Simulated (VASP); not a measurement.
Hf4Si3O16 (a cell with a defect), 23 atoms in the cell. The cell holds a defect, 23 atoms: a = 6.647 Å, b = 6.647 Å, c = 6.015 Å, α = 90.00°, β = 90.00°, γ = 90.00°. 

```yaml
Program: VASP 6.6.1
Task: single point
Functional: PBE
Potentials_or_basis: VASP PAW PBE potentials, release 64 (Hf_pv, Si, O)
Cutoff: 520 eV
k_mesh: 1 × 1 × 1
Occupations: fermi-dirac, width 0.01 eV
Spin: collinear spin
Starting_moments: "[0.01, 0.0, 0.0, 0.0, 0.0, 0.0, 0.0, 0.0, 0.03, 0.14, 0.0, 0.01, 0.02, 0.01, 0.02, 0.01, 0.0, 0.37, 0.0, 0.37, 0.0, 0.0, 0.0] μB"
Fixed_moment: 1 μB
Dipole_correction: no
Charge: -3
Further_INCAR_settings: ALGO = Normal; EDIFF = 1e-06; NBANDS = 95; NELECT = 151.0
```

Potentials or basis: VASP PAW PBE potentials, release 64 (Hf_pv, Si, O).

Run with:

```sh
$ cat potpaw_PBE.64/Hf_pv/POTCAR potpaw_PBE.64/Si/POTCAR potpaw_PBE.64/O/POTCAR > POTCAR
$ mpirun -np 1 vasp_gam > vasp.out
```

Hardware: 1 thread of Intel Xeon 8481C, on a shared host.

Q: How long does it take, and how much memory?

A: It took 3.3 min on 1 thread of Intel Xeon 8481C, on a shared host, peak memory 0.42 GiB. Counts: scf iterations 23, k points 1.
